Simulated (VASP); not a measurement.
Write the native input for VASP 6.6.1 that does the following.

```yaml
Task: single point
Functional: PBEsol
Potentials_or_basis: VASP PAW PBE potentials, release 64 (Ta_pv, N)
Cutoff: 600 eV
k_mesh: 15 × 15 × 15
Occupations: fermi-dirac, width 0.08 eV
Spin: no spin polarisation
Dipole_correction: no
Further_INCAR_settings: ALGO = Normal; EDIFF = 1e-06; NBANDS = 15
```

The structure of TaN (rocksalt type) lies in POSCAR:

```
TaN
1.0
    0.0000000000      2.1431337060      2.1431337060
    2.1431337060      0.0000000000      2.1431337060
    2.1431337060      2.1431337060      0.0000000000
Ta N
1 1
Direct
    0.0000000000      0.0000000000      0.0000000000
    0.5000000000      0.5000000000      0.5000000000
```

One way to write it, as run:

INCAR

```
ALGO = Normal ; EDIFF = 1E-6
ENCUT = 600 ; GGA = PS
GGA_COMPAT = False ; ISIF = 2
ISMEAR = -1 ; LASPH = True
LCHARG = False ; LREAL = False
LWAVE = False ; NBANDS = 15
NELM = 120 ; PREC = Accurate
SIGMA = 0.08
```

KPOINTS

```
k-points
0
Gamma
  15 15 15
```

Potentials or basis: VASP PAW PBE potentials, release 64 (Ta_pv, N).

The run is started by

```bash
$ cat potpaw_PBE.64/Ta_pv/POTCAR potpaw_PBE.64/N/POTCAR > POTCAR
$ mpirun -np 1 vasp_std > vasp.out
```

Results of the run:

```yaml
Pressure: 26.6 GPa
Band_gap_on_the_k_mesh: zero (bands 8 and 9 overlap by 4.40 eV)
```

Caveat: the cell stands under pressure; the PAW data sets were made with another functional, which shifts forces and pressure a little; spin-orbit coupling is left out, which moves the levels of the heavy elements.

Wall time 19 s on 1 thread of Intel Xeon 8481C (shared host), peak memory 0.17 GiB.
